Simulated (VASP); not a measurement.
# Si7Ge (an interface model) in VASP: a series of runs, part 2 of 2

VASP 6.6.1.

## (3) Single point, PBEsol

This run uses another cell than the first one, of 21.62 Å³/atom.

INCAR

```
  PREC = Accurate
  ENCUT = 410
  EDIFF = 1E-6
  ISMEAR = -1
  SIGMA = 0.05
  LREAL = False
  LASPH = True
  NELM = 120
  ALGO = Normal
  ISIF = 2
  LWAVE = False
  LCHARG = False
  GGA = PS
  NBANDS = 56
  GGA_COMPAT = False
```

KPOINTS

```
regular mesh
0
Gamma
  6 4 2
```

POSCAR

```
Si7Ge
1.0
    2.8377960000     -2.8377960000      0.0000000000
    0.0000000000      0.0000000000      5.6755920000
  -10.7404554798    -10.7404554798      0.0000000000
Si Ge
14 2
Direct
    0.0000000000      0.9966310000      0.4947170000
    0.0000000000      0.9948460000      0.9997970000
    0.0000000000      0.2532590000      0.3706240000
    0.0000000000      0.9948440000      0.7414340000
    0.0000000000      0.9966350000      0.2465270000
    0.0000000000      0.2539950000      0.6185620000
    0.0000000000      0.2539890000      0.1226750000
    0.5000000000      0.4967410000      0.3706240000
    0.5000000000      0.7551560000      0.7414340000
    0.5000000000      0.7533650000      0.2465270000
    0.5000000000      0.4960050000      0.6185620000
    0.5000000000      0.4960110000      0.1226750000
    0.5000000000      0.7533690000      0.4947170000
    0.5000000000      0.7551540000      0.9997970000
    0.0000000000      0.2450060000      0.8706140000
    0.5000000000      0.5049940000      0.8706140000
```

Potentials or basis: VASP PAW PBE potentials, release 64 (Si, Ge_d).

Run with:

```
$ cat potpaw_PBE.64/Si/POTCAR potpaw_PBE.64/Ge_d/POTCAR > POTCAR
$ mpirun -np 1 vasp_std > vasp.out
```

OUTCAR:

```text
PREC = Accurate
   ENCUT = 410
   EDIFF = 1E-6
   ISMEAR = -1
   LREAL = False
   LASPH = True
   NELM = 120
   ISIF = 2
   GGA = PS

 ion  position               nearest neighbor table
   1  0.000  0.997  0.495-   6 2.38   3 2.38  13 2.44  13 2.44
   2  0.000  0.995  1.000-   7 2.38  15 2.42  14 2.42  14 2.42
   3  0.000  0.253  0.371-   1 2.38   5 2.38   8 2.44   8 2.44
   4  0.000  0.995  0.741-   6 2.38  15 2.42   9 2.42   9 2.42
   5  0.000  0.997  0.247-   7 2.38   3 2.38  10 2.44  10 2.44
   6  0.000  0.254  0.619-   4 2.38   1 2.38  11 2.43  11 2.43
[... 8 lines left out ...]
  15  0.000  0.245  0.871-   4 2.42   2 2.42  16 2.49  16 2.49
  16  0.500  0.505  0.871-   9 2.42  14 2.42  15 2.49  15 2.49

  LATTYP: Found a simple orthorhombic cell.
 ALAT       =     4.0132495904
 B/A-ratio  =     1.4142135624
 C/A-ratio  =     3.7847877296

  Lattice vectors:

 A1 = (   2.8377960000,  -2.8377960000,   0.0000000000)
 A2 = (   0.0000000000,   0.0000000000,   5.6755920000)
 A3 = ( -10.7404554798, -10.7404554798,   0.0000000000)

Analysis of symmetry for initial positions (statically):
=====================================================================
 Subroutine PRICEL returns:
 Original cell was already a primitive cell.

 Routine SETGRP: Setting up the symmetry group for a
 simple orthorhombic supercell.

 Subroutine GETGRP returns: Found  4 space group operations
 (whereof  2 operations were pure point group operations)
 out of a pool of  8 trial point group operations.

The static configuration has the point symmetry C_1h.
 The point group associated with its full space group is C_2v.

Analysis of symmetry for dynamics (positions and initial velocities):
=====================================================================
 Subroutine PRICEL returns:
 Original cell was already a primitive cell.

 Routine SETGRP: Setting up the symmetry group for a
 simple orthorhombic supercell.

 Subroutine GETGRP returns: Found  4 space group operations
 (whereof  2 operations were pure point group operations)
 out of a pool of  8 trial point group operations.

The dynamic configuration has the point symmetry C_1h.
 The point group associated with its full space group is C_2v.

 Subroutine INISYM returns: Found  4 space group operations
 (whereof  2 operations are pure point group operations),
 and found     1 'primitive' translations

----------------------------------------------------------------------------------------

                                     Primitive cell

  volume of cell :     345.9753

  direct lattice vectors                    reciprocal lattice vectors
     2.837796000 -2.837796000  0.000000000     0.176193074 -0.176193074  0.000000000
     0.000000000  0.000000000  5.675592000     0.000000000  0.000000000  0.176193074
   -10.740455480-10.740455480  0.000000000    -0.046552961 -0.046552961  0.000000000

  length of vectors
     4.013249590  5.675592000 15.189297806     0.249174635  0.176193074  0.065835828

  position of ions in fractional coordinates (direct lattice)
     0.000000000  0.996631000  0.494717000
     0.000000000  0.994846000  0.999797000
     0.000000000  0.253259000  0.370624000
     0.000000000  0.994844000  0.741434000
     0.000000000  0.996635000  0.246527000
     0.000000000  0.253995000  0.618562000
[... 61 lines left out ...]
  0.500000  0.000000  0.000000      1.000000
  0.000000  0.250000  0.000000      2.000000
  0.166667  0.250000  0.000000      4.000000
[... 16 lines left out ...]
  0.333333  0.500000  0.500000      2.000000
  0.500000  0.500000  0.500000      1.000000
   k-points           NKPTS =     24   k-points in BZ     NKDIM =     24   number of bands    NBANDS=     56
   number of dos      NEDOS =    301   number of ions     NIONS =     16
   total plane-waves  NPLWV = 112000
   dimension x,y,z NGX =    28 NGY =   40 NGZ =  100
   dimension x,y,z NGXF=    56 NGYF=   80 NGZF=  200
   ions per type =              14   2
   NGX,Y,Z   is equivalent  to a cutoff of  11.60, 11.72, 10.94 a.u.
   NGXF,Y,Z  is equivalent  to a cutoff of  23.20, 23.43, 21.89 a.u.
 SYSTEM =  unknown system
   PREC   = accura    normal or accurate (medium, high low for compatibility)
   ISTART =      0    job   : 0-new  1-cont  2-samecut
   ICHARG =      2    charge: 1-file 2-atom 10-const
   ISPIN  =      1    spin polarized calculation?
   LNONCOLLINEAR =      F non collinear calculations
   LSORBIT =      F    spin-orbit coupling
   LASPH  =      T    aspherical Exc in radial PAW
   ENCUT  =  410.0 eV  30.13 Ry    5.49 a.u.   6.63  9.37 25.08*2*pi/ulx,y,z
   NELM   =    120;   NELMIN=  2; NELMDL= -5     # of ELM steps
   EDIFF  = 0.1E-05   stopping-criterion for ELM
   LREAL  =      F    real-space projection
   EDIFFG = 0.1E-04   stopping-criterion for IOM
   NSW    =      0    number of steps for IOM
   IBRION =     -1    ionic relax: 0-MD 1-quasi-New 2-CG
   NFREE  =      0    steps in history (QN), initial steepest desc. (CG)
   ISIF   =      2    stress and relaxation
   ISYM   =      2    0-nonsym 1-usesym 2-fastsym
   POTIM  = 0.5000    time-step for ionic-motion
   TEBEG  =    0.0;   TEEND  =   0.0 temperature during run
   PSTRESS=    0.0 pullay stress
   NELECT =      84.0000    total number of electrons
   NUPDOWN=      -1.0000    fix difference up-down
   EMIN   =  10.00;   EMAX   =-10.00  energy-range for DOS
   EFERMI =   0.00;   METHOD = LEGACY
   ISMEAR =    -1;   SIGMA  =   0.05  broadening in eV -4-tet -1-fermi 0-gaus
   EFERMI_NEDOS =   21; number of points for ismear=-14 and -15
   IALGO  =     38    algorithm
   IMIX   =      4    mixing-type and parameters
     AMIX     =   0.40;   BMIX     =  1.00
     AMIX_MAG =   1.60;   BMIX_MAG =  1.00
  volume/ion in A,a.u.               =      21.62       145.92
  Fermi-wavevector in a.u.,A,eV,Ry     =   1.021299  1.929975 14.191580  1.043052
  Thomas-Fermi vector in A             =   2.154916
   LORBIT       =      0    0 simple, 1 ext, 2 COOP (PROOUT), +10 PAW based schemes
   GGA     = PS    functional components
   LHFCALC =     F    Hartree Fock is set to
   AEXX    =    0.0000 exact exchange contribution
   IVDW    =     0    specifies the selected vdW correction
   LEPSILON=     F    determine dielectric tensor
   LRPA    =     F    only Hartree local field effects (RPA)
 non-spin polarized calculation
  energy-cutoff  :      410.00
  volume of cell :      345.98
 maximum number of plane-waves:      6563
 NGX is ok and might be reduce to    28
   NGX = 13   NGY = 19   NGZ = 51

 number of electron      83.9999997 magnetization

 Free energy of the ion-electron system (eV)
  ---------------------------------------------------
  ext. energy  EPLUGINS =         0.00000000
  ---------------------------------------------------
  free energy    TOTEN  =       -89.62459804 eV

  energy without entropy =      -89.62001866  energy(sigma->0) =      -89.62230835

 E-fermi :   5.4236     XC(G=0):  -9.3988

 val. band max:        5.3767054489   @ k =   0.0000   0.0000   0.0000
 cond. band min:       5.5003148764   @ k =   0.0000   0.0000   0.0000
 fundamental gap:      0.1236094275
 Fermi energy:         5.4235823385

 k-point     1 :       0.0000    0.0000    0.0000
  band No.  band energies     occupation
      1     -19.1869      2.00000
      2     -19.1096      2.00000
      3     -19.1019      2.00000
      4     -19.0771      2.00000
      5     -19.0642      2.00000
      6     -19.0225      2.00000
[... 1357 lines left out ...]
     53       8.3789      0.00000
     54       8.3830      0.00000
 [bands above 54 left out]

------------------------ aborting loop because EDIFF is reached ----------------------------------------

  FORCE on cell =-STRESS in cart. coord.  units (eV):
  Direction    XX          YY          ZZ          XY          YZ          ZX
  --------------------------------------------------------------------------------------
  -------------------------------------------------------------------------------------
  Total       -8.2544862     -8.2544862    -14.5741162      8.2169144      0.0000000      0.0000000
  in kB      -38.2257130    -38.2257130    -67.4912972     38.0517217      0.0000000      0.0000000
  external PRESSURE =     -47.9809078 kB  Pullay stress =       0.0000000 kB

 VOLUME and BASIS-vectors are now :
 -----------------------------------------------------------------------------
  energy-cutoff  :      410.00
  volume of cell :      345.98
      direct lattice vectors                 reciprocal lattice vectors
     2.837796000 -2.837796000  0.000000000     0.176193074 -0.176193074  0.000000000
     0.000000000  0.000000000  5.675592000     0.000000000  0.000000000  0.176193074
   -10.740455480-10.740455480  0.000000000    -0.046552961 -0.046552961  0.000000000

 POSITION                                       TOTAL-FORCE (eV/Angst)
 -----------------------------------------------------------------------------------
     -5.31349     -5.31349      5.65647         0.000443      0.000443     -0.015882
    -10.73828    -10.73828      5.64634         0.004797      0.004797     -0.006446
     -3.98067     -3.98067      1.43739         0.000169      0.000169      0.016549
     -7.96334     -7.96334      5.64633        -0.004973     -0.004973     -0.006520
     -2.64781     -2.64781      5.65649        -0.000352     -0.000352     -0.015882
     -6.64364     -6.64364      1.44157         0.000461      0.000461      0.015461
[... 8 lines left out ...]
     -9.35079     -9.35079      1.39055        -0.000007     -0.000007      0.005622
     -7.93189    -10.76969      2.86614        -0.000007     -0.000007     -0.005622
 -----------------------------------------------------------------------------------
    total drift:                                0.000370      0.000370     -0.000000

  FREE ENERGIE OF THE ION-ELECTRON SYSTEM (eV)
  ---------------------------------------------------
  free  energy   TOTEN  =       -89.6245980423 eV

  energy  without entropy=      -89.6200186639  energy(sigma->0) =      -89.62230835
```

Wall time 8.8 min (1 thread of Oxide Virtual Turin-like, shared host); peak memory 0.43 GiB.

What came out:

```yaml
Free_energy: -89.6246 eV
Pressure: -4.8 GPa
Largest_force: 0.017 eV/Å
Band_gap_on_the_k_mesh: 0.12 eV
```

Forces in eV/Å, atoms in the order of the input:
```
Si   0.000  0.000 -0.016
Si   0.005  0.005 -0.006
Si   0.000  0.000  0.017
Si  -0.005 -0.005 -0.007
Si   0.000  0.000 -0.016
Si   0.000  0.000  0.015
Si  -0.001 -0.001  0.016
Si   0.000  0.000 -0.017
Si  -0.005 -0.005  0.007
Si   0.000  0.000  0.016
Si   0.000  0.000 -0.015
Si  -0.001 -0.001 -0.016
Si   0.000  0.000  0.016
Si   0.005  0.005  0.006
Ge   0.000  0.000  0.006
Ge   0.000  0.000 -0.006
```

Levels at points of the mesh, in eV from the valence-band top:
| k point | band 38 | band 39 | band 40 | band 41 | band 42 | band 43 | band 44 | band 45 | band 46 | band 47 |
| --- | --- | --- | --- | --- | --- | --- | --- | --- | --- | --- |
| (0.00, 0.00, 0.00) | -0.77 | -0.65 | -0.47 | -0.34 | 0.00 | 0.12 | 0.55 | 0.76 | 0.93 | 1.50 |
| (0.50, 0.00, 0.00) | -2.95 | -2.92 | -2.92 | -1.21 | -1.21 | 0.25 | 0.25 | 0.39 | 0.39 | 1.51 |
| (0.00, 0.50, 0.00) | -1.68 | -1.66 | -1.65 | -1.63 | -1.33 | 0.35 | 0.62 | 0.79 | 0.92 | 1.52 |
| (0.50, 0.50, 0.00) | -2.30 | -1.55 | -1.55 | -1.11 | -1.11 | 0.95 | 0.95 | 2.21 | 2.21 | 2.24 |
| (0.00, 0.00, 0.50) | -1.03 | -0.92 | -0.80 | -0.59 | -0.34 | 0.19 | 0.34 | 1.13 | 1.34 | 1.63 |
| (0.50, 0.00, 0.50) | -3.14 | -2.00 | -2.00 | -1.98 | -1.98 | 0.47 | 0.47 | 0.58 | 0.58 | 0.97 |
| (0.00, 0.50, 0.50) | -1.84 | -1.80 | -1.75 | -1.73 | -1.37 | 0.75 | 1.03 | 1.04 | 1.12 | 1.23 |
| (0.50, 0.50, 0.50) | -2.14 | -1.78 | -1.78 | -1.69 | -1.69 | 1.56 | 1.56 | 1.57 | 1.57 | 2.86 |

Caveat: the PAW data sets were made with another functional, which shifts forces and pressure a little.
